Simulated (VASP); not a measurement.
# TiO2 (I4_1/amd) in VASP: a series of runs

TiO2 is run at these levels: LDA; tasks: single point.

Program: VASP 6.6.1. These are calculated values, not measurements. Logs are shortened: lines on timing, memory, paths and dates and some standing lists are left out, and cuts for length are marked.

### Step 1. The cell of the first run

Symmetry: I4_1/amd, No. 141, tetragonal system. The conventional cell has a = 3.784 Å, b = 3.784 Å, c = 9.515 Å, α = 90.00°, β = 90.00°, γ = 90.00°. Within 2.6 Å of Ti (site symmetry -4m2) lie 6 O at 1.93 to 1.98 Å. O (site symmetry 2mm) has 3 Ti at 1.93 to 1.98 Å and 2 O at 2.47 Å within 2.6 Å.

### Step 2. Single point, LDA

Contents of INCAR:

```
SYSTEM = TiO2
ALGO = Normal ; EDIFF = 1E-6
ENCUT = 600 ; GGA = CA
GGA_COMPAT = .False. ; ISIF = 2
ISMEAR = 0 ; LASPH = .True.
LCHARG = .True. ; LELF = .True.
LREAL = .False. ; LVHAR = .True.
LWAVE = .False. ; NBANDS = 33
NELM = 120 ; PREC = Accurate
SIGMA = 0.01
```

Contents of KPOINTS:

```
Automatic mesh
0
Gamma
  6 6 6
  0.5 0.5 0.5
```

Contents of POSCAR:

```
TiO2
1.0
   -1.8921000000      1.8921000000      4.7573000000
    1.8921000000     -1.8921000000      4.7573000000
    1.8921000000      1.8921000000     -4.7573000000
Ti O
2 4
Direct
    0.0000000000      0.0000000000      0.0000000000
    0.7500000000      0.2500000000      0.5000000000
    0.2081000000      0.2081000000      0.0000000000
    0.9581000000      0.4581000000      0.5000000000
    0.5419000000      0.0419000000      0.5000000000
    0.7919000000      0.7919000000      0.0000000000
```

Potentials or basis: VASP PAW LDA potentials, release 64 (Ti_sv, O).

Command:

```
$ cat potpaw_LDA.64/Ti_sv/POTCAR potpaw_LDA.64/O/POTCAR > POTCAR
$ mpirun -np 1 vasp_std > vasp.out
```

OUTCAR:

```text
SYSTEM = TiO2
   EDIFF = 1E-6
   ENCUT = 600
   GGA = CA
   ISIF = 2
   ISMEAR = 0
   LASPH = .True.
   LREAL = .False.
   NELM = 120
   PREC = Accurate

 ion  position               nearest neighbor table
   1  0.000  0.000  0.000-   5 1.93   4 1.93   5 1.93   4 1.93   3 1.98   6 1.98
   2  0.750  0.250  0.500-   6 1.93   3 1.93   6 1.93   3 1.93   4 1.98   5 1.98
   3  0.208  0.208  0.000-   2 1.93   2 1.93   1 1.98
   4  0.958  0.458  0.500-   1 1.93   1 1.93   2 1.98
   5  0.542  0.042  0.500-   1 1.93   1 1.93   2 1.98
   6  0.792  0.792  0.000-   2 1.93   2 1.93   1 1.98

  LATTYP: Found a body centered tetragonal cell.
 ALAT       =     3.7842000000
 C/A-ratio  =     2.5142962846

  Lattice vectors:

 A1 = (  -1.8921000000,   1.8921000000,   4.7573000000)
 A2 = (   1.8921000000,  -1.8921000000,   4.7573000000)
 A3 = (   1.8921000000,   1.8921000000,  -4.7573000000)

Analysis of symmetry for initial positions (statically):
=====================================================================
 Subroutine PRICEL returns:
 Original cell was already a primitive cell.

 Routine SETGRP: Setting up the symmetry group for a
 body centered tetragonal supercell.

 Subroutine GETGRP returns: Found 16 space group operations
 (whereof  8 operations were pure point group operations)
 out of a pool of 16 trial point group operations.

The static configuration has the point symmetry D_2d.
 The point group associated with its full space group is D_4h.

Analysis of symmetry for dynamics (positions and initial velocities):
=====================================================================
 Subroutine PRICEL returns:
 Original cell was already a primitive cell.

 Routine SETGRP: Setting up the symmetry group for a
 body centered tetragonal supercell.

 Subroutine GETGRP returns: Found 16 space group operations
 (whereof  8 operations were pure point group operations)
 out of a pool of 16 trial point group operations.

The dynamic configuration has the point symmetry D_2d.
 The point group associated with its full space group is D_4h.

 Subroutine INISYM returns: Found 16 space group operations
 (whereof  8 operations are pure point group operations),
 and found     1 'primitive' translations

----------------------------------------------------------------------------------------

[... 96 lines left out ...]
   LSORBIT =      F    spin-orbit coupling
   LASPH  =      T    aspherical Exc in radial PAW
   ENCUT  =  600.0 eV  44.10 Ry    6.64 a.u.  10.90 10.90 10.90*2*pi/ulx,y,z
   NELM   =    120;   NELMIN=  2; NELMDL= -5     # of ELM steps
   EDIFF  = 0.1E-05   stopping-criterion for ELM
   LREAL  =      F    real-space projection
   EDIFFG = 0.1E-04   stopping-criterion for IOM
   NSW    =      0    number of steps for IOM
   IBRION =     -1    ionic relax: 0-MD 1-quasi-New 2-CG
   NFREE  =      0    steps in history (QN), initial steepest desc. (CG)
   ISIF   =      2    stress and relaxation
   ISYM   =      2    0-nonsym 1-usesym 2-fastsym
   POTIM  = 0.5000    time-step for ionic-motion
   TEBEG  =    0.0;   TEEND  =   0.0 temperature during run
   PSTRESS=    0.0 pullay stress
   NELECT =      48.0000    total number of electrons
   NUPDOWN=      -1.0000    fix difference up-down
   EMIN   =  10.00;   EMAX   =-10.00  energy-range for DOS
   EFERMI =   0.00;   METHOD = LEGACY
   ISMEAR =     0;   SIGMA  =   0.01  broadening in eV -4-tet -1-fermi 0-gaus
   EFERMI_NEDOS =   21; number of points for ismear=-14 and -15
   IALGO  =     38    algorithm
   IMIX   =      4    mixing-type and parameters
     AMIX     =   0.40;   BMIX     =  1.00
     AMIX_MAG =   1.60;   BMIX_MAG =  1.00
  volume/ion in A,a.u.               =      11.35        76.62
  Fermi-wavevector in a.u.,A,eV,Ry     =   1.456752  2.752862 28.873289  2.122127
  Thomas-Fermi vector in A             =   2.573634
   LORBIT       =      0    0 simple, 1 ext, 2 COOP (PROOUT), +10 PAW based schemes
   GGA     = CA    functional components
   LHFCALC =     F    Hartree Fock is set to
   AEXX    =    0.0000 exact exchange contribution
   IVDW    =     0    specifies the selected vdW correction
   LEPSILON=     F    determine dielectric tensor
   LRPA    =     F    only Hartree local field effects (RPA)
 non-spin polarized calculation
 Gauss-broadening in eV      SIGMA  =   0.01
  energy-cutoff  :      600.00
  volume of cell :       68.13
 maximum number of plane-waves:      2298
 NGX is ok and might be reduce to    48

 number of electron      47.9999997 magnetization

 Free energy of the ion-electron system (eV)
  ---------------------------------------------------
  ext. energy  EPLUGINS =         0.00000000
  ---------------------------------------------------
  free energy    TOTEN  =       -58.81847388 eV

  energy without entropy =      -58.81847388  energy(sigma->0) =      -58.81847388

 E-fermi :   3.1102     XC(G=0): -11.3434

 val. band max:        3.0176236089   @ k =  -0.4167   0.4167   0.0833
 cond. band min:       5.0987456434   @ k =  -0.0833  -0.0833   0.0833
 fundamental gap:      2.0811220344
 Fermi energy:         3.1102479927

 k-point     1 :       0.0833    0.0833    0.0833
  band No.  band energies     occupation
      1     -52.5663      2.00000
      2     -52.5118      2.00000
      3     -29.4463      2.00000
      4     -29.2534      2.00000
      5     -29.2198      2.00000
      6     -29.1523      2.00000
[... 853 lines left out ...]
     32       8.9633      0.00000
     33       9.5943      0.00000

 [... further k-points ...]
[... 5 lines left out ...]
  --------------------------------------------------------------------------------------
  -------------------------------------------------------------------------------------
  Total       -2.6001631     -2.6001631     -2.1995734      0.0000000      0.0000000      0.0000000
  in kB      -61.1508453    -61.1508453    -51.7297447      0.0000000      0.0000000      0.0000000
  external PRESSURE =     -58.0104784 kB  Pullay stress =       0.0000000 kB

 VOLUME and BASIS-vectors are now :
 -----------------------------------------------------------------------------
  energy-cutoff  :      600.00
  volume of cell :       68.13
      direct lattice vectors                 reciprocal lattice vectors
    -1.892100000  1.892100000  4.757300000     0.000000000  0.264256646  0.105101633
     1.892100000 -1.892100000  4.757300000     0.264256646  0.000000000  0.105101633
     1.892100000  1.892100000 -4.757300000     0.264256646  0.264256646  0.000000000

 POSITION                                       TOTAL-FORCE (eV/Angst)
 -----------------------------------------------------------------------------------
      0.00000      0.00000      0.00000         0.000000      0.000000      0.000000
      0.00000      1.89210      2.37865         0.000000      0.000000      0.000000
      0.00000      0.00000      1.97999        -0.000000     -0.000000     -0.090467
      0.00000      1.89210      4.35864         0.000000      0.000000     -0.090467
      0.00000      1.89210      0.39866         0.000000      0.000000      0.090467
      0.00000      0.00000      7.53461        -0.000000     -0.000000      0.090467
 -----------------------------------------------------------------------------------
    total drift:                                0.000000     -0.000000     -0.000000

  FREE ENERGIE OF THE ION-ELECTRON SYSTEM (eV)
  ---------------------------------------------------
  free  energy   TOTEN  =       -58.8184738843 eV

  energy  without entropy=      -58.8184738843  energy(sigma->0) =      -58.81847388
```

OSZICAR:

```text
N       E                     dE             d eps       ncg     rms          rms(c)
DAV:   1     0.683370255393E+03    0.68337E+03   -0.26229E+04  1848   0.186E+03
DAV:   2     0.302877135318E+02   -0.65308E+03   -0.60793E+03  2012   0.533E+02
DAV:   3    -0.705010587157E+02   -0.10079E+03   -0.98752E+02  2517   0.195E+02
DAV:   4    -0.753979211069E+02   -0.48969E+01   -0.48855E+01  2819   0.420E+01
DAV:   5    -0.755884804120E+02   -0.19056E+00   -0.19052E+00  2351   0.654E+00    0.316E+01
DAV:   6    -0.593012688379E+02    0.16287E+02   -0.77324E+01  2600   0.879E+01    0.113E+01
DAV:   7    -0.591418601182E+02    0.15941E+00   -0.15036E+01  2469   0.331E+01    0.942E+00
DAV:   8    -0.589120692016E+02    0.22979E+00   -0.62986E-01  2434   0.720E+00    0.597E+00
DAV:   9    -0.588637826904E+02    0.48287E-01   -0.64176E-01  2657   0.876E+00    0.210E+00
DAV:  10    -0.588346877659E+02    0.29095E-01   -0.34205E-01  2581   0.605E+00    0.110E+00
DAV:  11    -0.588185709179E+02    0.16117E-01   -0.61105E-02  2362   0.163E+00    0.324E-01
DAV:  12    -0.588187284676E+02   -0.15755E-03   -0.58042E-03  2139   0.822E-01    0.144E-01
DAV:  13    -0.588185191914E+02    0.20928E-03   -0.54141E-04  2587   0.264E-01    0.576E-02
DAV:  14    -0.588184716246E+02    0.47567E-04   -0.22245E-04  2438   0.145E-01    0.133E-02
DAV:  15    -0.588184740331E+02   -0.24085E-05   -0.32427E-05  2419   0.390E-02    0.554E-03
DAV:  16    -0.588184738843E+02    0.14880E-06   -0.19735E-06  1816   0.965E-03
   1 F= -.58818474E+02 E0= -.58818474E+02  d E =-.115010E-40
```

stdout:

```text
POSCAR found type information on POSCAR TiO
 POSCAR found :  2 types and       6 ions
 scaLAPACK will be used
 LDA part: xc-table for (Slater(with rela. corr.)+CA(PZ))
 , standard interpolation
 POSCAR, INCAR and KPOINTS ok, starting setup
 FFT: planning ... GRIDC
 FFT: planning ... GRID_SOFT
 FFT: planning ... GRID
 WAVECAR not read
 entering main loop
```

It took 2.9 min on 1 thread of Intel Xeon 8481C, shared host; peak memory 0.28 GiB.

What came out:

| Property | Result |
| --- | --- |
| Free energy | -58.8185 eV |
| Pressure | -5.8 GPa |
| Largest force | 0.090 eV/Å |
| Band gap on the k mesh | 2.08 eV (least direct gap 2.34 eV) |

Forces on the atoms (eV/Å):
```
Ti   0.000  0.000  0.000
Ti   0.000  0.000  0.000
O    0.000  0.000 -0.090
O    0.000  0.000 -0.090
O    0.000  0.000  0.090
O    0.000  0.000  0.090
```

Levels at points of the mesh, in eV from the valence-band top:
```
           k point  band 20  band 21  band 22  band 23  band 24  band 25  band 26  band 27  band 28  band 29
(0.08, 0.08, 0.08)    -1.52    -1.31    -1.08    -0.59    -0.21     2.93     3.04     3.27     3.67     3.75
```

Caveat: the cell stands under tension; a shifted mesh leaves out Γ, where band edges can lie. LDA gaps usually lie below the measured ones, often by a third to a half.

### Step 3. Single point, LDA

Contents of INCAR:

```
SYSTEM = TiO2
PREC = Accurate
ENCUT = 600
EDIFF = 1E-6
ISMEAR = 0
SIGMA = 0.01
LREAL = .False.
LASPH = .True.
NELM = 120
ALGO = Normal
ISIF = 2
LWAVE = .False.
LCHARG = .True.
LELF = .True.
LVHAR = .True.
NBANDS = 33
GGA_COMPAT = .False.
```

KPOINTS is that of step 2.

POSCAR is that of step 2.

Potentials or basis: VASP PAW LDA potentials, release 64 (Ti_sv, O).

Command:

```
$ cat potpaw_LDA.64/Ti_sv/POTCAR potpaw_LDA.64/O/POTCAR > POTCAR
$ mpirun -np 1 vasp_std > vasp.out
```

Wall time 2.8 min (1 thread of Intel Xeon 8481C, shared host); peak memory 0.28 GiB.

Results (log left out):

| Quantity | Value |
| --- | --- |
| Free energy | -58.8185 eV |
| Pressure | -5.8 GPa |
| Largest force | 0.090 eV/Å |
| Band gap on the k mesh | 2.08 eV (least direct gap 2.34 eV) |

Forces in eV/Å, atoms in the order of the input:
```
Ti   0.000  0.000  0.000
Ti   0.000  0.000  0.000
O    0.000  0.000 -0.090
O    0.000  0.000 -0.090
O    0.000  0.000  0.090
O    0.000  0.000  0.090
```

Stress tensor (GPa, compression positive):
```
-6.12  0.00  0.00
 0.00 -6.12  0.00
 0.00  0.00 -5.17
```

Levels at points of the mesh, in eV from the valence-band top:
| k point | band 20 | band 21 | band 22 | band 23 | band 24 | band 25 | band 26 | band 27 | band 28 | band 29 |
| --- | --- | --- | --- | --- | --- | --- | --- | --- | --- | --- |
| (0.08, 0.08, 0.08) | -1.52 | -1.31 | -1.08 | -0.59 | -0.21 | 2.93 | 3.04 | 3.27 | 3.67 | 3.75 |

Caveat: the cell stands under tension; a shifted mesh leaves out Γ, where band edges can lie. A k mesh can miss the band edges.
